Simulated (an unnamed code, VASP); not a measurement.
# SiS2: VASP beside the unnamed code

The input POSCAR:

```
SiS2
1.0
    0.0000000000      2.9469664805      2.9469664805
    2.9469664805      0.0000000000      2.9469664805
    2.9469664805      2.9469664805      0.0000000000
Si S
1 2
Direct
    0.0000000000      0.0000000000      0.0000000000
    0.2500000000      0.2500000000      0.2500000000
    0.7500000000      0.7500000000      0.7500000000
```

INCAR.step1

```
SYSTEM = SiS2
ALGO     = Normal         ! electronic algorithm
EDIFF    = 1E-5           ! SCF threshold, eV
ENCUT    = 400            ! plane-wave cutoff, eV
GGA      = PE             ! functional
GGA_COMPAT= .FALSE.      
ISIF     = 2              ! what is computed and relaxed
ISMEAR   = -1             ! smearing method
LASPH    = .TRUE.         ! aspherical terms in the spheres
LREAL    = .FALSE.        ! projectors in reciprocal space
LWAVE    = .TRUE.         ! write WAVECAR
NBANDS   = 15             ! bands
NELM     = 120            ! most SCF steps
PREC     = Accurate       ! precision mode
SIGMA    = 0.02           ! smearing width, eV
```

Contents of INCAR.step2:

```
SYSTEM = SiS2
ALGO     = Normal         ! electronic algorithm
EDIFF    = 1E-6           ! SCF threshold, eV
ENCUT    = 400            ! plane-wave cutoff, eV
GGA      = PE             ! functional
GGA_COMPAT= .FALSE.      
HFSCREEN = 0.2079         ! screening, 1/A
ISIF     = 2              ! what is computed and relaxed
ISMEAR   = -1             ! smearing method
ISTART   = 1            
LASPH    = .TRUE.         ! aspherical terms in the spheres
LCHARG   = .TRUE.         ! write CHGCAR
LELF     = .TRUE.         ! ELF
LHFCALC  = .TRUE.         ! exact exchange
LREAL    = .FALSE.        ! projectors in reciprocal space
LVHAR    = .TRUE.       
LWAVE    = .FALSE.        ! write WAVECAR
NBANDS   = 15             ! bands
NELM     = 120            ! most SCF steps
PREC     = Accurate       ! precision mode
PRECFOCK = Normal       
SIGMA    = 0.02           ! smearing width, eV
```

File KPOINTS:

```
k-points
0
G
  6 6 6
  0 0 0
```

Input for the unnamed code:

```yaml
crystal:
  lattice:
    - [0.0, 2.9469664805, 2.9469664805]
    - [2.9469664805, 0.0, 2.9469664805]
    - [2.9469664805, 2.9469664805, 0.0]
  atoms:
    - { symbol: Si, position: [0.0, 0.0, 0.0] }
    - { symbol: S, position: [0.25, 0.25, 0.25] }
    - { symbol: S, position: [0.75, 0.75, 0.75] }
kpoints:
  mp_grid: { grid: [6, 6, 6] }
hamiltonian:
  xc: hse06
scf:
  occupations: { method: fermi_dirac, width: 0.02 }
  n_extra_bands: 4
output:
  forces: true
  stress: true
  eigenvalues: true
```

Alike in both runs: task single point; functional HSE06; k mesh 6 × 6 × 6; occupations fermi-dirac, width 0.02 eV; no spin polarisation.

|  | VASP | unnamed code |
| --- | --- | --- |
| version | VASP 6.6.1 | unnamed code |
| potentials or method | VASP PAW PBE potentials, release 64 (Si, S) | plane waves, PAW |
| plane-wave cutoff (eV) | 400 | 420 |
| valence electrons in the cell | 16 | 16 |

```tsv
	VASP	unnamed code	unnamed code less VASP
pressure (GPa)	-2.4	-2.0	+0.37
```

The functional is the same, so the differences come from potentials, cutoffs and numerics. The unnamed code's warnings: filled band counts differ across k points, stress exchange threshold loose, stress scf threshold loose.

Cost of the runs:

- unnamed code: 11 s of wall time on 2 threads of an Intel Xeon 6975P-C (Granite Rapids), started by `dft run input.yaml --threads 2 --pin off --max-ram 2211MiB --backend cpu --events-out ev --progress --plain --runs-dir out`.

Each run was timed once on a host shared with other jobs, which can slow it. A time includes anything else that the run computed. The unnamed code was a development build.
